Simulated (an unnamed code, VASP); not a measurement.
One calculation of P, two programs

```
CELL_PARAMETERS angstrom
3.28373 0.00000 0.00000
0.00000 34.85703 0.00000
0.00000 0.00000 4.63208
ATOMIC_POSITIONS crystal
P 0.94030 0.97026 0.62984
P 0.00000 0.02974 0.40785
P 0.50000 0.02974 0.09215
P 0.50000 0.97026 0.90785
```

Alike in both runs: task single point; functional LDA; k mesh 8 × 1 × 6; occupations gaussian, width 0.05 eV; no spin polarisation.

|  | VASP | unnamed code |
| --- | --- | --- |
| version | VASP 6.6.1 | unnamed code |
| potentials or method | VASP PAW LDA potentials, release 64 (P) | scalar-relativistic, plane waves, PAW |
| plane-wave cutoff (eV) | 520 | 420 |
| valence electrons in the cell | 20 | 20 |

VASP gave:

```
gap on the k mesh at the Fermi level (eV) : 0.54
least direct gap on the mesh (eV)         : 0.64
rms of the force components (eV/Å)        : 2.019
```

Q: Estimate the unnamed code's values.

A: gap on the k mesh at the Fermi level (eV): 0.52; least direct gap on the mesh (eV): 0.65; rms of the force components (eV/Å): 2.055.

LDA's correlation is that of Perdew and Zunger in VASP and of Perdew and Wang (1992) in the unnamed code. Atom by atom the forces differ by 0.041 eV/Å (rms over components).

How long it took:

|  | VASP | unnamed code |
| --- | --- | --- |
| wall time | not given | 8.7 s |
| run on | 1 core | 2 threads |
| processor | Intel Xeon (Emerald Rapids) | Arm Neoverse V2 |
| launch command | `mpirun -np 1 vasp_std > vasp.out` | `dft run input.yaml --threads 2 --pin off --max-ram 5120MiB --backend cpu --events-out ev --progress --plain --runs-dir out` |

Each time is that of a single run on a shared host, so it is rough. A time includes anything else that the run computed. The unnamed code was a development build.
